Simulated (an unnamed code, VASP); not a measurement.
One calculation of NaCaZrNbO6, two programs

INCAR

```
SYSTEM = NaCaZrNbO6
  ALGO = Normal
  EDIFF = 1E-6
  ENCUT = 520
  GGA = PE
  ISIF = 2
  ISMEAR = 0
  LASPH = .True.
  LCHARG = .False.
  LREAL = .False.
  LWAVE = .False.
  NBANDS = 50
  NELM = 80
  PREC = Accurate
  SIGMA = 0.01
```

The input KPOINTS:

```
k-points
0
Gamma
  4 4 4
  0 0 0
```

POSCAR

```
NaCaZrNbO6
1.0
    0.0000000000      4.0900861700      4.0900861700
    4.0900861700      0.0000000000      4.0900861700
    4.0900861700      4.0900861700      0.0000000000
Na Ca Zr Nb O
1 1 1 1 6
Direct
    0.2500000006      0.2500000006      0.2500000006
    0.7500000006      0.7500000006      0.7500000006
    0.5000000000      0.5000000000      0.5000000000
    0.0000000000      0.0000000000      0.0000000000
    0.7554670602      0.2445329398      0.2445329398
    0.2445329398      0.7554670602      0.7554670602
    0.7554670602      0.7554670602      0.2445329398
    0.2445329398      0.2445329398      0.7554670602
    0.2445329398      0.7554670602      0.2445329398
    0.7554670602      0.2445329398      0.7554670602
```

Input for the unnamed code:

```yaml
crystal:
  lattice:
    - [0.0, 4.09008617, 4.09008617]
    - [4.09008617, 0.0, 4.09008617]
    - [4.09008617, 4.09008617, 0.0]
  atoms:
    - { symbol: Na, position: [0.25000000061123406, 0.25000000061123406, 0.25000000061123406] }
    - { symbol: Ca, position: [0.7500000006112341, 0.7500000006112341, 0.7500000006112341] }
    - { symbol: Zr, position: [0.5, 0.5, 0.5] }
    - { symbol: Nb, position: [0.0, 0.0, 0.0] }
    - { symbol: O, position: [0.7554670602453346, 0.24453293975466536, 0.24453293975466536] }
    - { symbol: O, position: [0.24453293975466542, 0.7554670602453346, 0.7554670602453346] }
    - { symbol: O, position: [0.7554670602453346, 0.7554670602453346, 0.24453293975466542] }
    - { symbol: O, position: [0.24453293975466536, 0.24453293975466536, 0.7554670602453346] }
    - { symbol: O, position: [0.24453293975466536, 0.7554670602453346, 0.24453293975466536] }
    - { symbol: O, position: [0.7554670602453346, 0.24453293975466542, 0.7554670602453346] }
kpoints:
  mp_grid:
    grid: [4, 4, 4]
  band_path:
    path:
      - [-0.375, 0.0, 0.375]
      - [0.0, 0.0, 0.0]
      - [0.0, 0.0, 0.5]
      - [-0.5, -0.25, 0.25]
      - [-0.5, -0.5, 0.0]
    npoints: 6
hamiltonian:
  xc: pbe
scf:
  n_extra_bands: 8
  convergence:
    dr2_threshold: 1.0e-08
  occupations:
    method: fixed
```

Alike in both runs: task single point; functional PBE; k mesh 4 × 4 × 4; no spin polarisation.

|  | VASP | unnamed code |
| --- | --- | --- |
| version | VASP 6.6.1 | unnamed code |
| potentials or method | VASP PAW PBE potentials, release 64 (Na_pv, Ca_sv, Zr_sv, Nb_sv, O), cutoff 520 eV | plane waves, PAW |
| occupations | gaussian, width 0.01 eV | fixed |
| valence electrons in the cell | 78 | 80 |

```tsv
	VASP	unnamed code	unnamed code less VASP
gap on the k mesh at the Fermi level (eV)	2.34	2.35	+0.014
```

VASP's potentials hold 78 valence electrons a cell and the unnamed code's 80, so a difference there can come from the potentials and not from the codes.
